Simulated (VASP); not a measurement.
# K (P1) in VASP: single point with PBE

Aim: the single point of K with PBE.

Everything below comes from runs of VASP 6.6.1. Logs are shortened: lines on timing, memory, paths and dates and some standing lists are left out, and cuts for length are marked.

## 1. The cell of the first run

The typed cell holds 6 atoms: a = 8.027 Å, b = 9.956 Å, c = 7.179 Å, α = 109.62°, β = 66.18°, γ = 76.01°.

The cell was generated, and may not be a known phase.

## 2. Single point, PBE

INCAR reads:

```
PREC = Accurate ; ENCUT = 520
EDIFF = 1E-7 ; ISMEAR = 0
SIGMA = 0.1 ; LREAL = F
LASPH = T ; NELM = 80
ALGO = Fast ; ISIF = 2
LWAVE = F ; LCHARG = F
GGA = PE ; NBANDS = 36
```

KPOINTS reads:

```
Automatic mesh
0
Gamma
  4 2 4
```

POSCAR reads:

```
K
1.0
    7.9831135822      0.8286762780      0.1520399713
    1.4054155112      9.8473915100     -0.4089293554
    3.0757055584     -2.6298618018      5.9293382770
K
6
Direct
    0.6617855002      0.5903721376      0.0459521436
    1.1678492625      0.7502298680     -0.1312611657
    0.1424063483      0.4403077944      0.2348484547
    0.6605010458      0.2506186400      0.3767952365
    0.1550347050      0.0898513109      0.5484417529
    0.6422679317      0.9388773572      0.7307128583
```

Potentials or basis: VASP PAW PBE potentials, release 64 (K_sv).

The run is started by

```bash
$ cat potpaw_PBE.64/K_sv/POTCAR > POTCAR
$ mpirun -np 1 vasp_std > vasp.out
```

OUTCAR:

```text
PREC = Accurate
   ENCUT = 520
   EDIFF = 1E-7
   ISMEAR = 0
   LREAL = F
   LASPH = T
   NELM = 80
   ISIF = 2
   GGA = PE

 ion  position               nearest neighbor table
   1  0.662  0.590  0.046-
   2  0.168  0.750  0.869-
   3  0.142  0.440  0.235-
   4  0.661  0.251  0.377-
   5  0.155  0.090  0.548-
   6  0.642  0.939  0.731-

  LATTYP: Found a triclinic cell.
 ALAT       =     8.3319454436
 B/A-ratio  =     1.7066019237
 C/A-ratio  =     0.8615829512
 COS(alpha) =     0.0070870555
 COS(beta)  =     0.4724333990
 COS(gamma) =     0.7130734571

  Lattice vectors:

 A1 = (  -4.9074080238,  -3.4585380798,   5.7772983057)
 A2 = (  -9.3885290934, -10.6760677880,   0.2568893841)
 A3 = (   3.0757055584,  -2.6298618018,   5.9293382770)

Analysis of symmetry for initial positions (statically):
=====================================================================
 Subroutine PRICEL returns:
 Original cell was already a primitive cell.

 Routine SETGRP: Setting up the symmetry group for a
 triclinic supercell.

 Subroutine GETGRP returns: Found  1 space group operations
 (whereof  1 operations were pure point group operations)
 out of a pool of  2 trial point group operations.

The static configuration has the point symmetry C_1 .

Analysis of symmetry for dynamics (positions and initial velocities):
=====================================================================
 Subroutine PRICEL returns:
 Original cell was already a primitive cell.

 Routine SETGRP: Setting up the symmetry group for a
 triclinic supercell.

 Subroutine GETGRP returns: Found  1 space group operations
 (whereof  1 operations were pure point group operations)
 out of a pool of  2 trial point group operations.

The dynamic configuration has the point symmetry C_1 .

 Subroutine INISYM returns: Found  1 space group operations
 (whereof  1 operations are pure point group operations),
 and found     1 'primitive' translations

----------------------------------------------------------------------------------------

                                     Primitive cell

  volume of cell :     444.4222

  direct lattice vectors                    reciprocal lattice vectors
     7.983113582  0.828676278  0.152039971     0.128960894 -0.021580672 -0.076467204
     1.405415511  9.847391510 -0.408929355    -0.011955626  0.105455911  0.052974960
     3.075705558 -2.629861802  5.929338277    -0.004131358  0.007826361  0.174267185

  length of vectors
     8.027448100  9.955578111  7.178662144     0.151472344  0.118618011  0.174491752

  position of ions in fractional coordinates (direct lattice)
     0.661785500  0.590372138  0.045952144
     0.167849262  0.750229868  0.868738834
     0.142406348  0.440307794  0.234848455
     0.660501046  0.250618640  0.376795237
     0.155034705  0.089851311  0.548441753
     0.642267932  0.938877357  0.730712858

  ion indices of the primitive-cell ions
   primitive index   ion index
                 1           1
                 2           2
                 3           3
                 4           4
                 5           5
                 6           6

----------------------------------------------------------------------------------------

 KPOINTS: Automatic mesh

Automatic generation of k-mesh.
 Grid dimensions read from file:
 generate k-points for:    4    2    4

 Generating k-lattice:

  Cartesian coordinates                     Fractional coordinates (reciprocal lattice)
     0.032240223 -0.005395168 -0.019116801     0.250000000  0.000000000 -0.000000000
    -0.005977813  0.052727955  0.026487480    -0.000000000  0.500000000 -0.000000000
    -0.001032839  0.001956590  0.043566796    -0.000000000  0.000000000  0.250000000

  Length of vectors
     0.037868086  0.059309005  0.043622938

  Shift w.r.t. Gamma in fractional coordinates (k-lattice)
     0.000000000  0.000000000  0.000000000

 Subroutine IBZKPT returns following result:
 ===========================================

 Found     20 irreducible k-points:

 Following reciprocal coordinates:
            Coordinates               Weight
  0.000000  0.000000  0.000000      1.000000
  0.250000 -0.000000  0.000000      2.000000
  0.500000 -0.000000  0.000000      1.000000
 -0.000000  0.500000 -0.000000      1.000000
  0.250000  0.500000  0.000000      2.000000
  0.500000  0.500000  0.000000      1.000000
[... 12 lines left out ...]
  0.250000  0.500000  0.500000      2.000000
  0.500000  0.500000  0.500000      1.000000
   k-points           NKPTS =     20   k-points in BZ     NKDIM =     20   number of bands    NBANDS=     36
   number of dos      NEDOS =    301   number of ions     NIONS =      6
   total plane-waves  NPLWV = 259200
   dimension x,y,z NGX =    60 NGY =   80 NGZ =   54
   dimension x,y,z NGXF=   120 NGYF=  160 NGZF=  108
   ions per type =               6
   NGX,Y,Z   is equivalent  to a cutoff of  12.43, 13.36, 12.51 a.u.
   NGXF,Y,Z  is equivalent  to a cutoff of  24.85, 26.72, 25.01 a.u.
 SYSTEM =  unknown system
   PREC   = accura    normal or accurate (medium, high low for compatibility)
   ISTART =      0    job   : 0-new  1-cont  2-samecut
   ICHARG =      2    charge: 1-file 2-atom 10-const
   ISPIN  =      1    spin polarized calculation?
   LNONCOLLINEAR =      F non collinear calculations
   LSORBIT =      F    spin-orbit coupling
   LASPH  =      T    aspherical Exc in radial PAW
   ENCUT  =  520.0 eV  38.22 Ry    6.18 a.u.  14.93 18.51 13.35*2*pi/ulx,y,z
   NELM   =     80;   NELMIN=  2; NELMDL= -5     # of ELM steps
   EDIFF  = 0.1E-06   stopping-criterion for ELM
   LREAL  =      F    real-space projection
   EDIFFG = 0.1E-05   stopping-criterion for IOM
   NSW    =      0    number of steps for IOM
   IBRION =     -1    ionic relax: 0-MD 1-quasi-New 2-CG
   NFREE  =      0    steps in history (QN), initial steepest desc. (CG)
   ISIF   =      2    stress and relaxation
   ISYM   =      2    0-nonsym 1-usesym 2-fastsym
   POTIM  = 0.5000    time-step for ionic-motion
   TEBEG  =    0.0;   TEEND  =   0.0 temperature during run
   PSTRESS=    0.0 pullay stress
   NELECT =      54.0000    total number of electrons
   NUPDOWN=      -1.0000    fix difference up-down
   EMIN   =  10.00;   EMAX   =-10.00  energy-range for DOS
   EFERMI =   0.00;   METHOD = LEGACY
   ISMEAR =     0;   SIGMA  =   0.10  broadening in eV -4-tet -1-fermi 0-gaus
   EFERMI_NEDOS =   21; number of points for ismear=-14 and -15
   IALGO  =     68    algorithm
   IMIX   =      4    mixing-type and parameters
     AMIX     =   0.40;   BMIX     =  1.00
     AMIX_MAG =   1.60;   BMIX_MAG =  1.00
  volume/ion in A,a.u.               =      74.07       499.85
  Fermi-wavevector in a.u.,A,eV,Ry     =   0.810851  1.532285  8.945540  0.657479
  Thomas-Fermi vector in A             =   1.920102
   LORBIT       =      0    0 simple, 1 ext, 2 COOP (PROOUT), +10 PAW based schemes
   GGA     = PE    functional components
   LHFCALC =     F    Hartree Fock is set to
   AEXX    =    0.0000 exact exchange contribution
   IVDW    =     0    specifies the selected vdW correction
   LEPSILON=     F    determine dielectric tensor
   LRPA    =     F    only Hartree local field effects (RPA)
 non-spin polarized calculation
 RMM-DIIS sequential band-by-band and
 Gauss-broadening in eV      SIGMA  =   0.10
  energy-cutoff  :      520.00
  volume of cell :      444.42
 maximum number of plane-waves:     11985
   NGX = 29   NGY = 37   NGZ = 27

 number of electron      53.9999999 magnetization

 Free energy of the ion-electron system (eV)
  ---------------------------------------------------
  ext. energy  EPLUGINS =         0.00000000
  ---------------------------------------------------
  free energy    TOTEN  =        -6.22814860 eV

  energy without entropy =       -6.20189066  energy(sigma->0) =       -6.21501963

 E-fermi :  -0.1824     XC(G=0):  -5.6334

 val. band max:       -0.1838286095   @ k =  -0.2500  -0.0000   0.2500
 cond. band min:      -0.1812109758   @ k =   0.5000   0.5000   0.0000
 fundamental gap:      0.0026176337
 Fermi energy:        -0.1823806831

 k-point     1 :       0.0000    0.0000    0.0000
  band No.  band energies     occupation
      1     -32.2757      2.00000
      2     -32.2725      2.00000
      3     -32.2715      2.00000
      4     -32.2703      2.00000
      5     -32.2701      2.00000
      6     -32.2667      2.00000
[... 28 lines left out ...]
     35       1.5246      0.00000
     36       1.7283      0.00000

 k-point     2 :       0.2500   -0.0000    0.0000
  band No.  band energies     occupation
      1     -32.2750      2.00000
      2     -32.2725      2.00000
      3     -32.2718      2.00000
      4     -32.2704      2.00000
      5     -32.2701      2.00000
      6     -32.2669      2.00000
[... 28 lines left out ...]
     35       1.8868      0.00000
     36       2.3303      0.00000

 k-point     3 :       0.5000   -0.0000    0.0000
  band No.  band energies     occupation
      1     -32.2739      2.00000
      2     -32.2727      2.00000
      3     -32.2724      2.00000
      4     -32.2705      2.00000
      5     -32.2701      2.00000
      6     -32.2671      2.00000
[... 28 lines left out ...]
     35       2.1461      0.00000
     36       2.1781      0.00000
[... 586 lines left out ...]
 k-point    19 :       0.2500    0.5000    0.5000
  band No.  band energies     occupation
      1     -32.2739      2.00000
      2     -32.2733      2.00000
      3     -32.2719      2.00000
      4     -32.2705      2.00000
      5     -32.2703      2.00000
      6     -32.2669      2.00000
[... 28 lines left out ...]
     35       1.8306      0.00000
     36       2.2065      0.00000

 k-point    20 :       0.5000    0.5000    0.5000
  band No.  band energies     occupation
      1     -32.2734      2.00000
      2     -32.2730      2.00000
      3     -32.2722      2.00000
      4     -32.2706      2.00000
      5     -32.2703      2.00000
      6     -32.2672      2.00000
[... 28 lines left out ...]
     35       2.2585      0.00000
     36       2.2731      0.00000

------------------------ aborting loop because EDIFF is reached ----------------------------------------

  FORCE on cell =-STRESS in cart. coord.  units (eV):
  Direction    XX          YY          ZZ          XY          YZ          ZX
  --------------------------------------------------------------------------------------
  -------------------------------------------------------------------------------------
  Total       -0.1001635      0.2761522     -0.1915842     -0.0211796      0.0366915      0.0420260
  in kB       -0.3610974      0.9955507     -0.6906763     -0.0763542      0.1322759      0.1515070
  external PRESSURE =      -0.0187410 kB  Pullay stress =       0.0000000 kB

 VOLUME and BASIS-vectors are now :
 -----------------------------------------------------------------------------
  energy-cutoff  :      520.00
  volume of cell :      444.42
      direct lattice vectors                 reciprocal lattice vectors
     7.983113582  0.828676278  0.152039971     0.128960894 -0.021580672 -0.076467204
     1.405415511  9.847391510 -0.408929355    -0.011955626  0.105455911  0.052974960
     3.075705558 -2.629861802  5.929338277    -0.004131358  0.007826361  0.174267185

 POSITION                                       TOTAL-FORCE (eV/Angst)
 -----------------------------------------------------------------------------------
      6.25416      6.24118      0.13166        -0.008501      0.002201      0.005626
      5.06633      5.24224      4.86978        -0.003620      0.007719      0.019460
      2.47799      3.83627      1.23409         0.001437     -0.012687     -0.018584
      6.78399      2.02436      2.23208         0.003254      0.010095     -0.001237
      3.05078     -0.42905      3.23873         0.001435      0.002797     -0.000618
      8.69427      7.85605      4.04636         0.005996     -0.010126     -0.004647
 -----------------------------------------------------------------------------------
    total drift:                               -0.000047      0.000002      0.000037

  FREE ENERGIE OF THE ION-ELECTRON SYSTEM (eV)
  ---------------------------------------------------
  free  energy   TOTEN  =        -6.2281485969 eV

  energy  without entropy=       -6.2018906588  energy(sigma->0) =       -6.21501963
```

Wall time 7.4 min (1 thread of Intel Xeon Platinum 8559C (Emerald Rapids), shared host); peak memory 0.65 GiB.

What came out:

```yaml
Free_energy: -6.2281 eV
Pressure: 0.0 GPa
Largest_force: 0.023 eV/Å
Band_gap_on_the_k_mesh: zero (bands 27 and 28 overlap by 1.04 eV)
```

Forces in eV/Å, atoms in the order of the input:
```
K   -0.009  0.002  0.006
K   -0.004  0.008  0.019
K    0.001 -0.013 -0.019
K    0.003  0.010 -0.001
K    0.001  0.003 -0.001
K    0.006 -0.010 -0.005
```
